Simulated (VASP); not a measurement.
Wanted: the native input for a VASP 6.6.1 run.

| Item | Value |
| --- | --- |
| Task | single point |
| Functional | r2SCAN |
| Potentials or basis | VASP PAW PBE potentials, release 64 (Mo_sv) |
| Cutoff | 550 eV |
| k mesh | 18 × 18 × 18 |
| Occupations | gaussian, width 0.1 eV |
| Spin | no spin polarisation |
| Dipole correction | no |
| Further INCAR settings | ALGO = Normal; EDIFF = 1e-06; NBANDS = 13 |

Mo:

```xyz
1
Lattice="-1.5908 1.5908 1.5908 1.5908 -1.5908 1.5908 1.5908 1.5908 -1.5908" Properties=species:S:1:pos:R:3 pbc="T T T"
Mo    0.0000    0.0000    0.0000
```

These files were run (other wordings do the same):

POSCAR

```
Mo
1.0
   -1.5908333908      1.5908333908      1.5908333908
    1.5908333908     -1.5908333908      1.5908333908
    1.5908333908      1.5908333908     -1.5908333908
Mo
1
Direct
    0.0000000000      0.0000000000      0.0000000000
```

INCAR.step1

```
SYSTEM = Mo
PREC     = Accurate       ! precision mode
ENCUT    = 550            ! plane-wave cutoff, eV
ISMEAR   = 0              ! smearing method
SIGMA    = 0.1            ! smearing width, eV
LREAL    = .FALSE.        ! projectors in reciprocal space
LASPH    = .TRUE.         ! aspherical terms in the spheres
NELM     = 120            ! most SCF steps
NBANDS   = 13             ! bands
GGA      = PE             ! functional
ALGO     = Normal         ! electronic algorithm
EDIFF    = 1E-5           ! SCF threshold, eV
LWAVE    = .TRUE.         ! write WAVECAR
LCHARG   = .FALSE.        ! write CHGCAR
GGA_COMPAT= .FALSE.
```

INCAR.step2

```
SYSTEM = Mo
PREC     = Accurate       ! precision mode
ENCUT    = 550            ! plane-wave cutoff, eV
EDIFF    = 1E-6           ! SCF threshold, eV
ISMEAR   = 0              ! smearing method
SIGMA    = 0.1            ! smearing width, eV
LREAL    = .FALSE.        ! projectors in reciprocal space
LASPH    = .TRUE.         ! aspherical terms in the spheres
NELM     = 120            ! most SCF steps
ALGO     = Normal         ! electronic algorithm
ISIF     = 2              ! what is computed and relaxed
LWAVE    = .FALSE.        ! write WAVECAR
LCHARG   = .FALSE.        ! write CHGCAR
METAGGA  = R2SCAN         ! meta-GGA
LMIXTAU  = .TRUE.       
NBANDS   = 13             ! bands
ISTART   = 1            
GGA_COMPAT= .FALSE.
```

KPOINTS

```
regular mesh
0
G
  18 18 18
  0 0 0
```

Potentials or basis: VASP PAW PBE potentials, release 64 (Mo_sv).

Run with:

```bash
$ cat potpaw_PBE.64/Mo_sv/POTCAR > POTCAR
$ cp INCAR.step1 INCAR
$ mpirun -np 1 vasp_std > vasp.out
$ cp INCAR.step2 INCAR
$ mpirun -np 1 vasp_std > vasp.out
```

Results of the run:

The pressure is -6.6 GPa and the band gap on the k mesh is zero (bands 7 and 8 overlap by 5.34 eV).

Caveat: the cell stands under tension; the PAW data sets were made with another functional, which shifts forces and pressure a little.

It took 2.1 min on 1 thread of Intel(R) Xeon(R) Processor (Emerald Rapids) (shared host), peak memory 0.17 GiB.
